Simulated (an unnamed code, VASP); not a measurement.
Pt in VASP and in the unnamed code

INCAR

```
ALGO = Fast
EDIFF = 1E-7
ENCUT = 520
ISIF = 2
ISMEAR = 0
LASPH = True
LCHARG = True
LELF = True
LREAL = False
LVHAR = True
LWAVE = False
NBANDS = 11
NELM = 60
PREC = Accurate
SIGMA = 0.15
```

KPOINTS

```
k-points
0
Gamma
  22 22 22
```

POSCAR

```
Pt
1.0
    0.0000000000      2.1028847815      1.8019619693
    2.1028847815      0.0000000000      1.8019619693
    2.1028847815      2.1028847815      0.0000000000
Pt
1
Direct
    0.0000000000      0.0000000000      0.0000000000
```

Input for the unnamed code:

```yaml
crystal:
  lattice:
    - [0.0, 2.1028847815, 1.8019619693]
    - [2.1028847815, 0.0, 1.8019619693]
    - [2.1028847815, 2.1028847815, 0.0]
  atoms:
    - { symbol: Pt, position: [0.0, 0.0, 0.0] }
basis:
  ecutwfc: 420
kpoints:
  mp_grid: { grid: [22, 22, 22] }
hamiltonian:
  xc: lda
  pseudopotentials: { kind: paw, paw: { folder: soft_1 } }
scf:
  occupations: { method: gaussian, width: 0.15 }
output:
  forces: true
  stress: true
  eigenvalues: true
```

Alike in both runs: task single point; functional LDA; k mesh 22 × 22 × 22; occupations gaussian, width 0.15 eV; no spin polarisation.

|  | VASP | unnamed code |
| --- | --- | --- |
| version | VASP 6.6.1 | unnamed code |
| potentials or method | VASP PAW LDA potentials, release 64 (Pt), cutoff 520 eV | scalar-relativistic, plane waves, PAW |
| valence electrons in the cell | 10 | 18 |

```tsv
	VASP	unnamed code	unnamed code less VASP
gap on the k mesh at the Fermi level (eV)	none	none	-
pressure (GPa)	-17.3	-17.9	-0.60
traceless stress, the component that is largest in VASP (GPa)	4.17	4.16	-0.019
```

LDA's correlation is that of Perdew and Zunger in VASP and of Perdew and Wang (1992) in the unnamed code. A gap of «none» marks a metal or a gap that the smearing closes. VASP's potentials hold 10 valence electrons a cell and the unnamed code's 18, so a difference there can come from the potentials and not from the codes.

Neither program's run includes spin-orbit coupling.

Time and hardware:

|  | VASP | unnamed code |
| --- | --- | --- |
| wall time | not given | 5.3 s |
| run on | 1 core | 1 thread |
| processor | AMD EPYC 7R13 | Intel Xeon 6975P-C (Granite Rapids) |
| launch command | `mpirun -np 1 vasp_std > vasp.out` | `dft run input.yaml --threads 1 --pin off --max-ram 2048MiB --backend cpu --events-out ev --progress --plain --runs-dir out` |

Each run was timed once on a host shared with other jobs, which can slow it. A run may also have computed things that aren't shown. The unnamed code was a development build.
